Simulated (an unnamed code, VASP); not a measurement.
# C in VASP and in the unnamed code

```
C
1.0
    -2.50984    0.00000    0.00000
    -1.25492   -2.17358    0.00000
    -0.25098    0.00000   16.56065
C
16
Direct
  0.93285 0.00000 0.67147
  0.98285 0.00000 0.17147
  0.90785 0.00000 0.92147
  0.95785 0.00000 0.42147
  0.91715 0.00000 0.82853
  0.96715 0.00000 0.32853
  0.99215 0.00000 0.07853
  0.94215 0.00000 0.57853
  0.26306 0.33333 0.70275
  0.31306 0.33333 0.20275
  0.57139 0.66667 0.95275
  0.62139 0.66667 0.45275
  0.25361 0.33333 0.79725
  0.30361 0.33333 0.29725
  0.66194 0.66667 0.04725
  0.61194 0.66667 0.54725
```

Alike in both runs: task single point; functional r2SCAN; k mesh 10 × 10 × 2; occupations gaussian, width 0.05 eV; no spin polarisation.

|  | VASP | unnamed code |
| --- | --- | --- |
| version | VASP 6.6.1 | unnamed code |
| potentials or method | VASP PAW PBE potentials, release 64 (C) | scalar-relativistic, plane waves, PAW |
| plane-wave cutoff (eV) | 520 | 500 |
| valence electrons in the cell | 64 | 64 |

```tsv
	VASP	unnamed code	unnamed code less VASP
gap on the k mesh at the Fermi level (eV)	4.69	4.72	+0.023
least direct gap on the mesh (eV)	5.46	5.51	+0.044
pressure (GPa)	1.0	0.0	-1.07
traceless stress, the component that is largest in VASP (GPa)	7.13	7.12	-0.006
rms of the force components (eV/Å)	0.368	0.369	+0.0011
```

VASP's potentials were made for PBE, not for r2SCAN. Atom by atom the forces differ by 0.006 eV/Å (rms over components). With one functional, cell and mesh, what is left measures potentials, basis and numerics.

Run times:

- unnamed code: 22 s of wall time on 2 threads of a virtual AMD Turin (Zen 5), started by `dft run input.yaml --threads 2 --pin off --max-ram 5120MiB --backend cpu --events-out ev --progress --plain --runs-dir out`.

Each run was timed once on a host shared with other jobs, which can slow it. A time includes anything else that the run computed. The unnamed code was a development build. These times show the scale of the cost.
